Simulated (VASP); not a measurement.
A run of VASP 6.6.1 is set up as follows.

Contents of INCAR:

```
SYSTEM = SiB4Mo
  PREC = Accurate
  ENCUT = 600
  EDIFF = 1E-6
  ISMEAR = 0
  SIGMA = 0.1
  LREAL = .False.
  LASPH = .True.
  NELM = 100
  ALGO = Fast
  ISIF = 3
  LWAVE = .False.
  LCHARG = .False.
  GGA = PE
  IBRION = 2
  NSW = 100
  EDIFFG = -0.01
```

The input KPOINTS:

```
regular mesh
0
Gamma
  10 10 12
  0 0 0
```

Contents of POSCAR:

```
SiB4Mo
1.0
    2.7564006878     -3.5596769285      0.0000000000
    2.7564006878      3.5596769285      0.0000000000
    0.0000000000      0.0000000000      3.1580429331
Si B Mo
1 4 1
Direct
    0.0000000000      0.0000000000      0.5000000000
    0.9679914049      0.3185335601      0.0000000000
    0.0320085951      0.6814664399      0.0000000000
    0.3185335601      0.9679914049      0.0000000000
    0.6814664399      0.0320085951      0.0000000000
    0.5000000000      0.5000000000      0.0000000000
```

Potentials or basis: VASP PAW PBE potentials, release 64 (Si, B, Mo_sv).

The run is started by

```bash
$ cat potpaw_PBE.64/Si/POTCAR potpaw_PBE.64/B/POTCAR potpaw_PBE.64/Mo_sv/POTCAR > POTCAR
$ mpirun -np 1 vasp_std > vasp.out
```

Problem. Estimate the relaxed cell.

Solution. a = 4.512 Å, b = 4.512 Å, c = 3.148 Å, α = 90.00°, β = 90.00°, γ = 104.65°.

Problem. Predict the space group after relaxing (to 0.1 Å).

Solution. Cmmm (No. 65).

Problem. What does it give for the band gap on the k mesh?

Solution. Zero (bands 15 and 16 overlap by 2.13 eV).

Problem. What does it give for the relaxed volume?

Solution. 10.33 Å³/atom.

Stress tensor (GPa, compression positive):
```
 0.08  0.00  0.00
 0.00 -0.06  0.00
 0.00  0.00 -0.03
```

The PBE cell relaxation behind this (6 atoms in its input) took 23 min on one MPI rank of virtual AMD Turin. The host was shared with other jobs, which can slow a run.
